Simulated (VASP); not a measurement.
# Cd3HgO4 (Pm-3m) in VASP: a series of runs

Cd3HgO4 is run at these levels: PBE, r2SCAN; tasks: single point, relaxation of cell and atoms.

Program: VASP 6.6.1. These are calculated values, not measurements. Logs are shortened: lines on timing, memory, paths and dates and some standing lists are left out, and cuts for length are marked.

### Step 1. The cell of the first run

It takes space group Pm-3m (No. 221, cubic). The conventional cell has a = 4.809 Å, b = 4.809 Å, c = 4.809 Å, α = 90.00°, β = 90.00°, γ = 90.00°. Cd (site symmetry 4/mmm) has 6 O at 2.40 Å within 3.2 Å. Within 3.2 Å of Hg (site symmetry m-3m) lie 6 O at 2.40 Å. O (site symmetry 4/mmm) has 4 Cd at 2.40 Å and 2 Hg at 2.40 Å within 3.2 Å. Within 3.2 Å of O (site symmetry m-3m) lie 6 Cd at 2.40 Å.

### Step 2. Single point, PBE, non-collinear spin, zero start, spin-orbit coupling

File INCAR:

```
PREC = Accurate ; ENCUT = 520
EDIFF = 1E-6 ; ISMEAR = 0
SIGMA = 0.1 ; LREAL = False
LASPH = True ; NELM = 150
ALGO = Normal ; ISIF = 2
LWAVE = False ; LCHARG = False
LNONCOLLINEAR = True ; MAGMOM = 0 0 0 0 0 0 0 0 0 0 0 0 0 0 0 0 0 0 0 0 0 0 0 0
LORBIT = 11 ; LSORBIT = True
GGA_COMPAT = False ; LORBMOM = True
GGA = PE ; NBANDS = 90
KPAR = 2
```

File KPOINTS:

```
regular mesh
0
Gamma
  8 8 8
```

File POSCAR:

```
Cd3HgO4
1.0
    4.8089572000      0.0000000000      0.0000000000
    0.0000000000      4.8089572000      0.0000000000
    0.0000000000      0.0000000000      4.8089572000
Cd Hg O
3 1 4
Direct
    0.5000000000      0.0000000000      0.5000000000
    0.5000000000      0.5000000000      0.0000000000
    0.0000000000      0.5000000000      0.5000000000
    0.0000000000      0.0000000000      0.0000000000
    0.0000000000      0.5000000000      0.0000000000
    0.5000000000      0.5000000000      0.5000000000
    0.0000000000      0.0000000000      0.5000000000
    0.5000000000      0.0000000000      0.0000000000
```

Potentials or basis: VASP PAW PBE potentials, release 64 (Cd, Hg, O).

Launch:

```console
> cat potpaw_PBE.64/Cd/POTCAR potpaw_PBE.64/Hg/POTCAR potpaw_PBE.64/O/POTCAR > POTCAR
> mpirun -np 2 vasp_ncl > vasp.out
```

OUTCAR:

```text
PREC = Accurate
   ENCUT = 520
   EDIFF = 1E-6
   ISMEAR = 0
   LREAL = False
   LASPH = True
   NELM = 150
   ISIF = 2
   LNONCOLLINEAR = True
   LORBIT = 11
   LSORBIT = True
   GGA = PE

 ion  position               nearest neighbor table
   1  0.500  0.000  0.500-   6 2.40   7 2.40   8 2.40   8 2.40   6 2.40   7 2.40   2 3.40   4 3.40
                             2 3.40   2 3.40   3 3.40   3 3.40   2 3.40   3 3.40   4 3.40   4 3.40
   2  0.500  0.500  0.000-   5 2.40   6 2.40   8 2.40   6 2.40   8 2.40   5 2.40   1 3.40   3 3.40
                             1 3.40   1 3.40   4 3.40   3 3.40   1 3.40   3 3.40   4 3.40   4 3.40
   3  0.000  0.500  0.500-   5 2.40   6 2.40   7 2.40   5 2.40   7 2.40   6 2.40   2 3.40   4 3.40
                             1 3.40   1 3.40   4 3.40   2 3.40   4 3.40   1 3.40   2 3.40   4 3.40
   4  0.000  0.000  0.000-   5 2.40   7 2.40   8 2.40   7 2.40   5 2.40   8 2.40   1 3.40   3 3.40
                             1 3.40   2 3.40   3 3.40   2 3.40   3 3.40   1 3.40   2 3.40   3 3.40
   5  0.000  0.500  0.000-   2 2.40   3 2.40   4 2.40   3 2.40   4 2.40   2 2.40
   6  0.500  0.500  0.500-   1 2.40   2 2.40   3 2.40   2 2.40   1 2.40   3 2.40
   7  0.000  0.000  0.500-   1 2.40   3 2.40   4 2.40   4 2.40   3 2.40   1 2.40
   8  0.500  0.000  0.000-   1 2.40   2 2.40   4 2.40   1 2.40   2 2.40   4 2.40

  LATTYP: Found a simple cubic cell.
 ALAT       =     4.8089572000

  Lattice vectors:

 A1 = (   4.8089572000,   0.0000000000,   0.0000000000)
 A2 = (   0.0000000000,   4.8089572000,   0.0000000000)
 A3 = (   0.0000000000,   0.0000000000,   4.8089572000)

Analysis of symmetry for initial positions (statically):
=====================================================================
 Subroutine PRICEL returns:
 Original cell was already a primitive cell.

 Routine SETGRP: Setting up the symmetry group for a
 simple cubic supercell.

 Subroutine GETGRP returns: Found 48 space group operations
 (whereof 48 operations were pure point group operations)
 out of a pool of 48 trial point group operations.

The static configuration has the point symmetry O_h .

Analysis of symmetry for dynamics (positions and initial velocities):
=====================================================================
 Subroutine PRICEL returns:
 Original cell was already a primitive cell.

 Routine SETGRP: Setting up the symmetry group for a
 simple cubic supercell.

 Subroutine GETGRP returns: Found 48 space group operations
 (whereof 48 operations were pure point group operations)
 out of a pool of 48 trial point group operations.

The dynamic configuration has the point symmetry O_h .

Analysis of structural, dynamic, and magnetic symmetry:
=====================================================================
 Subroutine PRICEL returns:
 Original cell was already a primitive cell.

 Routine SETGRP: Setting up the symmetry group for a
 simple cubic supercell.

 Subroutine GETGRP returns: Found 48 space group operations
 (whereof 48 operations were pure point group operations)
 out of a pool of 48 trial point group operations.

The overall configuration has the point symmetry O_h .

 Subroutine INISYM returns: Found 48 space group operations
 (whereof 48 operations are pure point group operations),
 and found     1 'primitive' translations

----------------------------------------------------------------------------------------

                                     Primitive cell

  volume of cell :     111.2123

  direct lattice vectors                    reciprocal lattice vectors
     4.808957200  0.000000000  0.000000000     0.207945290  0.000000000  0.000000000
     0.000000000  4.808957200  0.000000000     0.000000000  0.207945290  0.000000000
     0.000000000  0.000000000  4.808957200     0.000000000  0.000000000  0.207945290

  length of vectors
     4.808957200  4.808957200  4.808957200     0.207945290  0.207945290  0.207945290

  position of ions in fractional coordinates (direct lattice)
     0.500000000  0.000000000  0.500000000
     0.500000000  0.500000000  0.000000000
     0.000000000  0.500000000  0.500000000
     0.000000000  0.000000000  0.000000000
     0.000000000  0.500000000  0.000000000
     0.500000000  0.500000000  0.500000000
     0.000000000  0.000000000  0.500000000
     0.500000000  0.000000000  0.000000000

  ion indices of the primitive-cell ions
   primitive index   ion index
                 1           1
                 2           2
                 3           3
[... 2239 lines left out ...]

 VOLUME and BASIS-vectors are now :
 -----------------------------------------------------------------------------
  energy-cutoff  :      520.00
  volume of cell :      111.21
      direct lattice vectors                 reciprocal lattice vectors
     4.808957200  0.000000000  0.000000000     0.207945290  0.000000000  0.000000000
     0.000000000  4.808957200  0.000000000     0.000000000  0.207945290  0.000000000
     0.000000000  0.000000000  4.808957200     0.000000000  0.000000000  0.207945290

 POSITION                                       TOTAL-FORCE (eV/Angst)
 -----------------------------------------------------------------------------------
      2.40448      0.00000      2.40448         0.000000      0.000000      0.000000
      2.40448      2.40448      0.00000         0.000000      0.000000      0.000000
      0.00000      2.40448      2.40448         0.000000      0.000000      0.000000
      0.00000      0.00000      0.00000         0.000000      0.000000      0.000000
      0.00000      2.40448      0.00000         0.000000      0.000000      0.000000
      2.40448      2.40448      2.40448         0.000000      0.000000      0.000000
      0.00000      0.00000      2.40448         0.000000      0.000000      0.000000
      2.40448      0.00000      0.00000         0.000000      0.000000      0.000000
 -----------------------------------------------------------------------------------
    total drift:                                0.000000      0.000000      0.000000

  FREE ENERGIE OF THE ION-ELECTRON SYSTEM (eV)
  ---------------------------------------------------
  free  energy   TOTEN  =       -28.8528827236 eV

  energy  without entropy=      -28.8493056914  energy(sigma->0) =      -28.85109421

 orbital moment (x)

 # of ion     p       d       tot
 ----------------------------------------
  1         0.000   0.000   0.000
  2         0.000   0.000   0.000
  3         0.000   0.000   0.000
  4         0.000  -0.000  -0.000
  5         0.000   0.000   0.000
  6         0.000   0.000   0.000
  7         0.000   0.000   0.000
  8        -0.000   0.000  -0.000
 ----------------------------------------
            0.000   0.000   0.000

 orbital moment (y)

 # of ion     p       d       tot
 ----------------------------------------
  1         0.000   0.000   0.000
  2         0.000   0.000   0.000
  3        -0.000   0.000   0.000
  4         0.000  -0.000  -0.000
  5         0.000   0.000   0.000
  6         0.000   0.000   0.000
  7         0.000   0.000   0.000
  8         0.000   0.000   0.000
 ----------------------------------------
            0.000  -0.000  -0.000

 orbital moment (z)

 # of ion     p       d       tot
 ----------------------------------------
  1         0.000   0.000   0.000
  2         0.000   0.000   0.000
  3         0.000   0.000   0.000
  4         0.000  -0.000  -0.000
  5        -0.000   0.000  -0.000
  6         0.000   0.000   0.000
  7         0.000   0.000   0.000
  8         0.000   0.000   0.000
 ----------------------------------------
           -0.000  -0.000  -0.000

 Spin-Orbit-Coupling matrix elements

 Ion:    1  E_soc:     -0.0489200
 l=   1
     0.0000000    -0.0015423    -0.0015423
    -0.0015423     0.0000000    -0.0014924
    -0.0015423    -0.0014924     0.0000000
 l=   2
     0.0000000    -0.0013545     0.0000000    -0.0013600    -0.0052719
    -0.0013545     0.0000000    -0.0039539    -0.0013600    -0.0013180
     0.0000000    -0.0039539     0.0000000    -0.0039486     0.0000000
    -0.0013600    -0.0013600    -0.0039486     0.0000000    -0.0013162
    -0.0052719    -0.0013180     0.0000000    -0.0013162     0.0000000
 l=   3
     0.0000000     0.0000000     0.0000000     0.0000000     0.0000000     0.0000000     0.0000000
     0.0000000     0.0000000     0.0000000     0.0000000     0.0000000     0.0000000     0.0000000
     0.0000000     0.0000000     0.0000000     0.0000000     0.0000000     0.0000000     0.0000000
     0.0000000     0.0000000     0.0000000     0.0000000     0.0000000     0.0000000     0.0000000
[... 129 lines left out ...]
 l=   2
     0.0000000     0.0000000     0.0000000     0.0000000     0.0000000
     0.0000000     0.0000000     0.0000000     0.0000000     0.0000000
     0.0000000     0.0000000     0.0000000     0.0000000     0.0000000
     0.0000000     0.0000000     0.0000000     0.0000000     0.0000000
     0.0000000     0.0000000     0.0000000     0.0000000     0.0000000
 l=   3
     0.0000000     0.0000000     0.0000000     0.0000000     0.0000000     0.0000000     0.0000000
     0.0000000     0.0000000     0.0000000     0.0000000     0.0000000     0.0000000     0.0000000
     0.0000000     0.0000000     0.0000000     0.0000000     0.0000000     0.0000000     0.0000000
     0.0000000     0.0000000     0.0000000     0.0000000     0.0000000     0.0000000     0.0000000
     0.0000000     0.0000000     0.0000000     0.0000000     0.0000000     0.0000000     0.0000000
     0.0000000     0.0000000     0.0000000     0.0000000     0.0000000     0.0000000     0.0000000
     0.0000000     0.0000000     0.0000000     0.0000000     0.0000000     0.0000000     0.0000000

 total charge

# of ion       s       p       d       tot
------------------------------------------
    1        0.326   0.226   9.639  10.191
    2        0.326   0.226   9.639  10.191
    3        0.326   0.226   9.639  10.191
    4        0.569   0.309   9.492  10.370
    5        1.585   3.303   0.000   4.888
    6        1.575   3.327   0.000   4.902
    7        1.585   3.303   0.000   4.888
    8        1.585   3.303   0.000   4.888
--------------------------------------------------
tot          7.877  14.223  38.410  60.509

 magnetization (x)

# of ion       s       p       d       tot
------------------------------------------
    1        0.000  -0.000  -0.000  -0.000
    2       -0.000  -0.000   0.000  -0.000
    3       -0.000  -0.000   0.000  -0.000
    4       -0.000  -0.000   0.000  -0.000
    5        0.000   0.000   0.000   0.000
    6        0.000   0.000   0.000   0.000
    7        0.000  -0.000   0.000  -0.000
    8       -0.000  -0.000   0.000  -0.000
--------------------------------------------------
tot         -0.000  -0.000   0.000  -0.000

 magnetization (y)

# of ion       s       p       d       tot
------------------------------------------
    1        0.000   0.000   0.000   0.000
    2       -0.000  -0.000   0.000  -0.000
    3        0.000  -0.000  -0.000   0.000
    4       -0.000   0.000   0.000  -0.000
    5        0.000   0.000   0.000   0.000
    6       -0.000   0.000   0.000   0.000
    7       -0.000   0.000   0.000  -0.000
    8       -0.000  -0.000   0.000  -0.000
--------------------------------------------------
tot         -0.000   0.000   0.000   0.000

 magnetization (z)

# of ion       s       p       d       tot
------------------------------------------
    1       -0.000   0.000   0.000   0.000
    2        0.000   0.000   0.000   0.000
    3       -0.000  -0.000   0.000  -0.000
    4       -0.000   0.000  -0.000  -0.000
    5        0.000  -0.000   0.000  -0.000
    6        0.000  -0.000   0.000  -0.000
    7       -0.000   0.000   0.000   0.000
    8        0.000  -0.000   0.000  -0.000
--------------------------------------------------
tot         -0.000  -0.000   0.000  -0.000
```

It took 3.3 min on 2 MPI ranks of Intel Xeon 6975P-C (Granite Rapids), shared host; peak memory 0.7 GiB.

What came out:

```yaml
Free_energy: -28.8529 eV
Pressure: 1.0 GPa
Net_moment: 0.00 μB per cell
Valence_electrons_inside_the_program's_atomic_spheres: Cd 10.19; Hg 10.37; O 4.89, 4.90 (each value once)
```

Moments on the atoms (μB; x, y, z):
```
Cd  0.00 0.00 0.00
Cd  0.00 0.00 0.00
Cd  0.00 0.00 0.00
Hg  0.00 0.00 0.00
O   0.00 0.00 0.00
O   0.00 0.00 0.00
O   0.00 0.00 0.00
O   0.00 0.00 0.00
```

[end of part 1 of 2]
